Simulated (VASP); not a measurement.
# W4S (P6/mmm) in VASP: single point with PBE

Aim: the single point of W4S with PBE.

Everything below comes from runs of VASP 6.6.1. Logs are shortened: lines on timing, memory, paths and dates and some standing lists are left out, and cuts for length are marked.

### 1 The cell of the first run

It takes space group P6/mmm (No. 191, hexagonal). The conventional cell has a = 5.167 Å, b = 5.167 Å, c = 7.939 Å, α = 90.00°, β = 90.00°, γ = 120.00°. Within 1.5 Å of W (site symmetry 6mm) lie 1 S at 1.11 Å. W (site symmetry -6m2) has 3 W at 2.98 Å within 3.9 Å. S (site symmetry 6/mmm) has 2 W at 1.11 Å within 1.5 Å.

The cell was generated, and may not be a known phase.

### 2 Single point, PBE, collinear spin

File INCAR:

```
SYSTEM = W4S
PREC = Accurate
ENCUT = 520
EDIFF = 1E-6
ISMEAR = 0
SIGMA = 0.1
LREAL = .False.
LASPH = .True.
NELM = 150
ALGO = Normal
ISIF = 2
LWAVE = .False.
LCHARG = .False.
ISPIN = 2
MAGMOM = -0.01 -0.01 0.75 0.75 -0.01
LORBIT = 11
LMAXMIX = 4
GGA = PE
NBANDS = 43
```

File KPOINTS:

```
regular mesh
0
Gamma
  6 6 2
  0 0 0
```

File POSCAR:

```
W4S
1.0
    5.1665115100      0.0000000000      0.0000000000
   -2.5832557600      4.4743302200      0.0000000000
    0.0000000000      0.0000000000      7.9385056300
W S
4 1
Direct
    0.0000000000      0.0000000000      0.3597838100
    0.0000000000      0.0000000000      0.6402161900
    0.3333333300      0.6666666700      0.0000000000
    0.6666666700      0.3333333300      0.0000000000
    0.0000000000      0.0000000000      0.5000000000
```

Potentials or basis: VASP PAW PBE potentials, release 64 (W_sv, S).

Command:

```bash
$ cat potpaw_PBE.64/W_sv/POTCAR potpaw_PBE.64/S/POTCAR > POTCAR
$ mpirun -np 1 vasp_std > vasp.out
```

OUTCAR:

```text
SYSTEM = W4S
   PREC = Accurate
   ENCUT = 520
   EDIFF = 1E-6
   ISMEAR = 0
   LREAL = .False.
   LASPH = .True.
   NELM = 150
   ISIF = 2
   ISPIN = 2
   LORBIT = 11
   GGA = PE

 ion  position               nearest neighbor table
   1  0.000  0.000  0.360-   5 1.11   2 2.23
   2  0.000  0.000  0.640-   5 1.11   1 2.23
   3  0.333  0.667  0.000-   4 2.98   4 2.98   4 2.98
   4  0.667  0.333  0.000-   3 2.98   3 2.98   3 2.98
   5  0.000  0.000  0.500-   1 1.11   2 1.11

 -----------------------------------------------------------------------------
|                                                                             |
|           W    W    AA    RRRRR   N    N  II  N    N   GGGG   !!!           |
|           W    W   A  A   R    R  NN   N  II  NN   N  G    G  !!!           |
|           W    W  A    A  R    R  N N  N  II  N N  N  G       !!!           |
|           W WW W  AAAAAA  RRRRR   N  N N  II  N  N N  G  GGG   !            |
|           WW  WW  A    A  R   R   N   NN  II  N   NN  G    G                |
|           W    W  A    A  R    R  N    N  II  N    N   GGGG   !!!           |
|                                                                             |
|     The distance between some ions is very small. Please check the          |
|     nearest-neighbor list in the OUTCAR file.                               |
|     I HOPE YOU KNOW WHAT YOU ARE DOING!                                     |
|                                                                             |
 -----------------------------------------------------------------------------

  LATTYP: Found a hexagonal cell.
 ALAT       =     5.1665115100
 C/A-ratio  =     1.5365311032

  Lattice vectors:

 A1 = (   5.1665115100,   0.0000000000,   0.0000000000)
 A2 = (  -2.5832557600,   4.4743302200,   0.0000000000)
 A3 = (   0.0000000000,   0.0000000000,   7.9385056300)

Analysis of symmetry for initial positions (statically):
=====================================================================
 Subroutine PRICEL returns:
 Original cell was already a primitive cell.

 Routine SETGRP: Setting up the symmetry group for a
 hexagonal supercell.

 Subroutine GETGRP returns: Found 24 space group operations
 (whereof 24 operations were pure point group operations)
 out of a pool of 24 trial point group operations.

The static configuration has the point symmetry D_6h.

Analysis of symmetry for dynamics (positions and initial velocities):
=====================================================================
 Subroutine PRICEL returns:
 Original cell was already a primitive cell.

 Routine SETGRP: Setting up the symmetry group for a
 hexagonal supercell.

 Subroutine GETGRP returns: Found 24 space group operations
 (whereof 24 operations were pure point group operations)
[... 155 lines left out ...]
  ---------------------------------------------------
  ext. energy  EPLUGINS =         0.00000000
  ---------------------------------------------------
  free energy    TOTEN  =       102.62723137 eV

  energy without entropy =      102.66494150  energy(sigma->0) =      102.64608643

 E-fermi :   1.6173     XC(G=0):  -7.9399

 val. band max:        1.6061150217   @ k =   0.1667   0.0000   0.5000
 cond. band min:       1.6240661749   @ k =   0.0000   0.0000   0.0000
 fundamental gap:      0.0179511532
 Fermi energy:         1.6172544467

 spin component 1

 k-point     1 :       0.0000    0.0000    0.0000
  band No.  band energies     occupation
      1     -77.1794      1.00000
      2     -75.3826      1.00000
      3     -72.2693      1.00000
      4     -72.2416      1.00000
      5     -44.6244      1.00000
      6     -41.8428      1.00000
[... 633 lines left out ...]
     42       4.9951      0.00000
     43       7.2874      0.00000
 Fermi energy:         1.6172544467

 spin component 2

 k-point     1 :       0.0000    0.0000    0.0000
  band No.  band energies     occupation
      1     -77.1700      1.00000
      2     -75.3755      1.00000
      3     -72.7120      1.00000
      4     -72.6844      1.00000
      5     -44.6089      1.00000
      6     -41.8268      1.00000
[... 633 lines left out ...]
     42       4.5267      0.00000
     43       7.2386      0.00000

------------------------ aborting loop because EDIFF is reached ----------------------------------------

  FORCE on cell =-STRESS in cart. coord.  units (eV):
  Direction    XX          YY          ZZ          XY          YZ          ZX
  --------------------------------------------------------------------------------------
  -------------------------------------------------------------------------------------
  Total      -14.9608505    -14.9608505    592.2166229      0.0000000     -0.0000000      0.0000000
  in kB     -130.6178929   -130.6178931   5170.4338262      0.0000001     -0.0000000      0.0000000
  external PRESSURE =    1636.3993467 kB  Pullay stress =       0.0000000 kB

 VOLUME and BASIS-vectors are now :
 -----------------------------------------------------------------------------
  energy-cutoff  :      520.00
  volume of cell :      183.51
      direct lattice vectors                 reciprocal lattice vectors
     5.166511510  0.000000000  0.000000000     0.193554200  0.111748569  0.000000000
    -2.583255760  4.474330220  0.000000000     0.000000000  0.223497138  0.000000000
     0.000000000  0.000000000  7.938505630     0.000000000  0.000000000  0.125968293

 POSITION                                       TOTAL-FORCE (eV/Angst)
 -----------------------------------------------------------------------------------
      0.00000      0.00000      2.85615         0.000000      0.000000   -269.454726
      0.00000      0.00000      5.08236         0.000000     -0.000000    269.454726
     -0.00000      2.98289      0.00000        -0.000000      0.000000      0.000000
      2.58326      1.49144      0.00000        -0.000000     -0.000000      0.000000
      0.00000      0.00000      3.96925         0.000000     -0.000000      0.000000
 -----------------------------------------------------------------------------------
    total drift:                                0.000000     -0.000000     -0.000000

  FREE ENERGIE OF THE ION-ELECTRON SYSTEM (eV)
  ---------------------------------------------------
  free  energy   TOTEN  =       102.6272313689 eV

  energy  without entropy=      102.6649414998  energy(sigma->0) =      102.64608643

 total charge

# of ion       s       p       d       tot
------------------------------------------
    1        2.429   6.258   6.136  14.823
    2        2.429   6.258   6.136  14.823
    3        2.421   6.025   3.142  11.588
    4        2.421   6.025   3.142  11.588
    5        1.459   3.509   0.000   4.968
--------------------------------------------------
tot         11.158  28.075  18.557  57.790

 magnetization (x)

# of ion       s       p       d       tot
------------------------------------------
    1        0.005  -0.007   0.016   0.014
    2        0.005  -0.007   0.016   0.014
    3       -0.050  -0.016  -0.907  -0.973
    4       -0.050  -0.016  -0.907  -0.973
    5       -0.015   0.005   0.000  -0.010
--------------------------------------------------
tot         -0.104  -0.041  -1.782  -1.927
```

OSZICAR:

```text
N       E                     dE             d eps       ncg     rms          rms(c)
DAV:   1     0.909987973537E+03    0.90999E+03   -0.37774E+04  2824   0.139E+03
[... 38 lines left out ...]
DAV:  40     0.102627347846E+03   -0.40671E-04   -0.32691E-05  2655   0.272E-02    0.489E-01
DAV:  41     0.102627289979E+03   -0.57867E-04   -0.11431E-04  2711   0.452E-02    0.386E-01
DAV:  42     0.102627247460E+03   -0.42519E-04   -0.16295E-04  2751   0.503E-02    0.316E-01
DAV:  43     0.102627233457E+03   -0.14003E-04   -0.53841E-05  2835   0.287E-02    0.268E-01
DAV:  44     0.102627230226E+03   -0.32309E-05   -0.19702E-05  2738   0.188E-02    0.232E-01
DAV:  45     0.102627230749E+03    0.52335E-06   -0.12922E-05  2733   0.157E-02    0.156E-01
DAV:  46     0.102627231369E+03    0.61939E-06   -0.24362E-06  2039   0.787E-03
   1 F= 0.10262723E+03 E0= 0.10264609E+03  d E =-.377101E-01  mag=    -2.9001
```

Run time: 19 min. Hardware: 1 thread of AMD EPYC 7R43 (Zen 3), shared host; peak memory 0.45 GiB.

Results:

| Quantity | Value |
| --- | --- |
| Free energy | 102.6272 eV |
| Pressure | 163.6 GPa |
| Largest force | 269.455 eV/Å |
| Net moment | -2.90 μB per cell |
| Site moments | W +0.01, -0.97 (each value once); S -0.01 μB |
| Valence electrons inside the program's atomic spheres | W 14.82, 11.59 (each value once); S 4.97 |

Forces in eV/Å, atoms in the order of the input:
```
W      0.000    0.000 -269.455
W      0.000    0.000  269.455
W      0.000    0.000    0.000
W      0.000    0.000    0.000
S      0.000    0.000    0.000
```

Caveat: the k points lie up to 0.40 Å⁻¹ apart; atoms lie so close that the PAW spheres overlap strongly, which falsifies energies and pressures; spin-orbit coupling is left out, which moves the levels of the heavy elements; forces of over 1 eV/Å act on the atoms, so gaps and moduli don't describe the material at rest.
